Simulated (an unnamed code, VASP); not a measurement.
**Two plane-wave programs on SnSe2**

File INCAR:

```
SYSTEM = SnSe2
PREC = Accurate ; ENCUT = 520
EDIFF = 1E-6 ; ISMEAR = -1
SIGMA = 0.02 ; LREAL = .False.
LASPH = .True. ; NELM = 100
ALGO = Normal ; ISIF = 2
LWAVE = .False. ; LCHARG = .True.
LDIPOL = .True. ; IDIPOL = 3
DIPOL = 0.5 0.5 0.299 ; GGA = PE
LELF = .True. ; LVHAR = .True.
LVACPOTAV = .True. ; NBANDS = 20
```

KPOINTS

```
Automatic mesh
0
Gamma
  12 12 1
  0 0 0
```

File POSCAR:

```
SnSe2
1.0
    3.8735452534      0.0000000000      0.0000000000
   -1.9367726267      3.3545885921      0.0000000000
    0.0000000000      0.0000000000     30.0650267632
Sn Se
1 2
Direct
    0.0000000000      0.0000000000      0.2993511388
    0.3333333333      0.6666666667      0.3512948420
    0.6666666667      0.3333333333      0.2474074356
```

Input for the unnamed code:

```yaml
crystal:
  lattice:
    - [3.8735452534, 0.0, 0.0]
    - [-1.9367726267, 3.3545885921, 0.0]
    - [0.0, 0.0, 30.0650267632]
  atoms:
    - { symbol: Sn, position: [0.0, 0.0, 0.2993511388] }
    - { symbol: Se, position: [0.3333333333, 0.6666666667, 0.351294842] }
    - { symbol: Se, position: [0.6666666667, 0.3333333333, 0.2474074356] }
  periodic: [true, true, false]
kpoints:
  mp_grid: { grid: [12, 12, 1] }
  band_path:
    path:
      - [0.0, 0.0, 0.0]
      - [0.5, 0.0, 0.0]
      - [0.3333333333, 0.3333333333, 0.0]
      - [0.0, 0.140625, 0.0]
      - [0.0, 0.5, 0.0]
    npoints: 1
hamiltonian:
  xc: pbe
scf:
  occupations: { method: fermi_dirac, width: 0.02 }
  n_extra_bands: 4
output:
  forces: true
  stress: true
  eigenvalues: true
```

Change from the starting cell: hydrostatic strain +1.0%.

Alike in both runs: task single point; functional PBE; k mesh 12 × 12 × 1; occupations fermi-dirac, width 0.02 eV; no spin polarisation.

|  | VASP | unnamed code |
| --- | --- | --- |
| version | VASP 6.6.1 | unnamed code |
| potentials or method | VASP PAW PBE potentials, release 64 (Sn_d, Se) | plane waves, PAW |
| plane-wave cutoff (eV) | 520 | 420 |
| valence electrons in the cell | 26 | 46 |

VASP gave:

* gap on the k mesh at the Fermi level (eV): 0.88
* rms of the force components (eV/Å): 0.144

Q: Which values does the unnamed code return?

A: gap on the k mesh at the Fermi level (eV): 0.88; rms of the force components (eV/Å): 0.138.

Atom by atom the forces differ by 0.006 eV/Å (rms over components). VASP's potentials hold 26 valence electrons a cell and the unnamed code's 46, so a difference there can come from the potentials and not from the codes.

How long it took:

|  | unnamed code | VASP |
| --- | --- | --- |
| wall time | 5.2 s | not given |
| run on | 2 threads | 1 core |
| processor | AMD EPYC 7R13 (Zen 3) | Intel Xeon Platinum 8259CL (Skylake/Cascade Lake) |
| launch command | `dft run input.yaml --threads 2 --pin off --max-ram 20275MiB --backend cpu --events-out ev --progress --plain --runs-dir out` | `mpirun -np 1 vasp_std > vasp.out` |

Each time is that of a single run on a host shared with other jobs, which can slow it. A run may also have computed things that aren't shown. The unnamed code was a development build. These times show the scale of the cost.
